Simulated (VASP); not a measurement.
**CaSe: single point with PBEsol**

Crystal: CaSe.

```
Ca Se
1.0
     0.00000    5.91577    5.91577
     5.91577    0.00000    5.91577
     5.91577    5.91577    0.00000
Ca Se
8 8
Direct
  0.99452 0.99957 0.00513
  0.99702 0.97788 0.50775
  0.99668 0.49361 0.00210
  0.00307 0.50252 0.49728
  0.50195 0.00493 0.00075
  0.49430 0.00439 0.50473
  0.49630 0.51415 0.99049
  0.48163 0.51920 0.49791
  0.25009 0.25128 0.25237
  0.25232 0.24684 0.74743
  0.24906 0.75760 0.24905
  0.24957 0.74730 0.75444
  0.74305 0.25456 0.25367
  0.74664 0.25775 0.74491
  0.75873 0.74422 0.24818
  0.76168 0.73750 0.75204
```

* Program: VASP 6.6.1
* Task: single point
* Functional: PBEsol
* Potentials or basis: VASP PAW PBE potentials, release 64 (Ca_sv, Se)
* Cutoff: 520 eV
* k mesh: 2 × 2 × 2
* Occupations: fermi-dirac, width 0.069 eV
* Spin: no spin polarisation

```json
{"Pressure": "-0.7 GPa", "Largest force": "0.965 eV/Å", "Band gap on the k mesh": "1.89 eV"}
```

Forces on the atoms (eV/Å):
```
Ca   0.071 -0.255  0.124
Ca   0.636 -0.224  0.690
Ca   0.050  0.346  0.006
Ca  -0.252 -0.010 -0.286
Ca   0.031 -0.008  0.133
Ca  -0.257 -0.068  0.107
Ca  -0.198  0.401 -0.349
Ca  -0.444  0.600  0.038
Se  -0.117 -0.022 -0.069
Se   0.185  0.072 -0.023
Se  -0.229 -0.175 -0.019
Se   0.149 -0.224  0.022
Se  -0.090  0.036 -0.078
Se  -0.078  0.097 -0.085
Se   0.238 -0.205 -0.078
Se   0.305 -0.362 -0.131
```

Levels at points of the mesh, in eV from the valence-band top:
```
           k point  band 62  band 63  band 64  band 65  band 66  band 67
(0.00, 0.00, 0.00)    -0.03     0.00     0.00     1.89     1.90     1.91
(0.50, 0.00, 0.00)    -0.73    -0.68    -0.58     3.12     3.20     3.26
(0.00, 0.50, 0.00)    -0.85    -0.55    -0.54     3.09     3.15     3.17
(0.00, 0.00, 0.50)    -0.70    -0.68    -0.63     3.12     3.24     3.28
(0.50, 0.50, 0.50)    -0.78    -0.64    -0.58     3.10     3.19     3.26
(0.50, 0.50, 0.00)    -0.63    -0.63    -0.55     2.57     2.62     4.17
(0.00, 0.50, 0.50)    -0.63    -0.60    -0.57     2.56     2.64     4.14
(0.50, 0.00, 0.50)    -0.64    -0.63    -0.55     2.58     2.62     4.15
```

Wall time 5.5 min on 1 thread of Intel(R) Xeon(R) Platinum 8488C (Sapphire Rapids), with other jobs on the host, peak memory 0.63 GiB.

Caveat: the k points lie up to 0.46 Å⁻¹ apart; the atoms stand as in a frame of molecular dynamics; the PAW data sets were made with another functional, which shifts forces and pressure a little.
